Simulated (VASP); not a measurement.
Input of a VASP 6.6.1 run:

The input INCAR:

```
PREC = Accurate ; ENCUT = 500
EDIFF = 1E-7 ; ISMEAR = 0
SIGMA = 0.15 ; LREAL = F
LASPH = T ; NELM = 120
ALGO = Normal ; ISIF = 3
LWAVE = F ; LCHARG = F
GGA = PE ; IBRION = 2
NSW = 36 ; EDIFFG = -0.08
GGA_COMPAT = F ; NELMIN = 4
```

File KPOINTS:

```
Automatic mesh
0
Gamma
  4 4 3
```

Contents of POSCAR:

```
InGaSe
1.0
    3.9255327400      0.0000000000      0.0000000000
    0.0000000000      3.9255327400      0.0000000000
    0.0000000000      0.0000000000      5.3567987900
In Ga Se
1 1 1
Direct
    0.0000000000      0.0000000000      0.0000000000
    0.5000000000      0.5000000000      0.5000000000
    0.0000000000      0.0000000000      0.5000000000
```

Potentials or basis: VASP PAW PBE potentials, release 64 (In_d, Ga_d, Se).

Command:

```console
$ cat potpaw_PBE.64/In_d/POTCAR potpaw_PBE.64/Ga_d/POTCAR potpaw_PBE.64/Se/POTCAR > POTCAR
$ mpirun -np 1 vasp_std > vasp.out
```

Task: Predict the relaxed cell.

Result: a = 3.784 Å, b = 3.784 Å, c = 6.542 Å, α = 90.00°, β = 90.00°, γ = 90.00°.

Task: Predict the band gap on the k mesh.

Result: Zero (bands 16 and 17 overlap by 1.24 eV).

Task: Predict the space group after relaxing (to 0.1 Å).

Result: P4/mmm (No. 123).

Step by step:
```tsv
step	energy change (eV)	largest force (eV/Å)	pressure (GPa)	volume (Å³)
1	0.0000	0.0000	4.62	82.55
2	-0.3594	0.0000	0.57	92.25
3	-0.4385	0.0000	-1.32	98.99
4	-0.4401	0.0000	-1.68	100.52
5	-0.5533	0.0000	-1.44	97.92
6	-0.5296	0.0000	1.33	92.49
7	-0.5961	0.0000	-0.74	95.87
8	-0.5976	0.0000	-0.46	95.37
9	-0.5976	0.0000	-0.52	95.48
10	-0.6017	0.0000	-0.06	93.67
```

Caveat: the k points lie up to 0.42 Å⁻¹ apart in the final cell, too coarse for converged energies and pressures of a metal; a cell axis changed by over 15 % at a fixed basis, so the end point is rough; spin-orbit coupling is left out, which moves the levels of the heavy elements.

Timing: the PBE cell relaxation behind this (3 atoms in its input) took 5 min of wall time on one MPI rank of Intel Xeon 8481C. The host was shared with other jobs, which can slow a run.
